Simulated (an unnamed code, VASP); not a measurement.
Hg in VASP and in the unnamed code

```xyz
2
Lattice="3.2577 0.0000 0.0000 -1.6288 2.8212 0.0000 0.0000 0.0000 6.1968" Properties=species:S:1:pos:R:3 pbc="T T T"
Hg    1.6288    0.9404    4.6476
Hg    0.0000    1.8808    1.5492
```

Alike in both runs: task single point; functional PBEsol; k mesh 18 × 18 × 10; occupations gaussian, width 0.15 eV; no spin polarisation.

```csv
,VASP,unnamed code
version,VASP 6.6.1,unnamed code
potentials or method,"VASP PAW PBE potentials, release 64 (Hg)","scalar-relativistic, plane waves, PAW"
plane-wave cutoff (eV),520,420
valence electrons in the cell,24,40
```

The unnamed code gave:

| Property | Result |
| --- | --- |
| gap on the k mesh at the Fermi level (eV) | none |
| pressure (GPa) | -2.6 |
| traceless stress, the component that is largest in VASP (GPa) | -0.81 |

Task: Estimate VASP's values.

Result: gap on the k mesh at the Fermi level (eV): none; pressure (GPa): -2.4; traceless stress, the component that is largest in VASP (GPa): -0.90.

VASP's potentials were made for PBE, not for PBEsol. A gap of «none» marks a metal or a gap that the smearing closes. With one functional, cell and mesh, what is left measures potentials, basis and numerics. VASP's potentials hold 24 valence electrons a cell and the unnamed code's 40, so a difference there can come from the potentials and not from the codes.

Neither program's run includes spin-orbit coupling.
